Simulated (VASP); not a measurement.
The system is Fe.

```
Fe
1.0
     2.86048    0.00000    0.00000
     0.00000    2.86048    0.00000
     0.00000    0.00000    2.86048
Fe
2
Direct
  0.00000 0.00000 0.00000
  0.50000 0.50000 0.50000
```

Base run:

* Program: VASP 6.6.1
* Functional: PBEsol
* Potentials or basis: VASP PAW PBE potentials, release 64 (Fe)
* Cutoff: 600 eV
* k mesh: 11 × 11 × 11
* Occupations: gaussian, width 0.1 eV
* Spin: collinear spin, ferromagnetic start
* Starting moments: [4.0, 4.0] μB

Its results: pressure -14.4 GPa; net moment 4.47 μB per cell; site moments Fe +2.23 μB.

**Question.** The run is repeated on the same cell with these changes: spin from collinear spin, ferromagnetic start to collinear spin, antiferromagnetic start; moments at the start from [4.0, 4.0] to [4.0, -4.0]. What comes out?

**Answer.** Pressure -19.0 GPa; net moment 0.00 μB per cell; site moments Fe +1.66, -1.66 μB.

Caveats: the cell stands under tension; the PAW data sets were made with another functional, which shifts forces and pressure a little; the antiferromagnetic order is the one typed at the start, and another may lie lower (at least some runs).

Timing: of two timed runs behind this (PBEsol single point; inputs of 2 atoms), the shorter took 34 s of wall time and the longer 37 s, on one MPI rank of Intel Xeon (Emerald Rapids). Launch command: `mpirun -np 1 vasp_std > vasp.out`. The hosts were shared with other jobs.
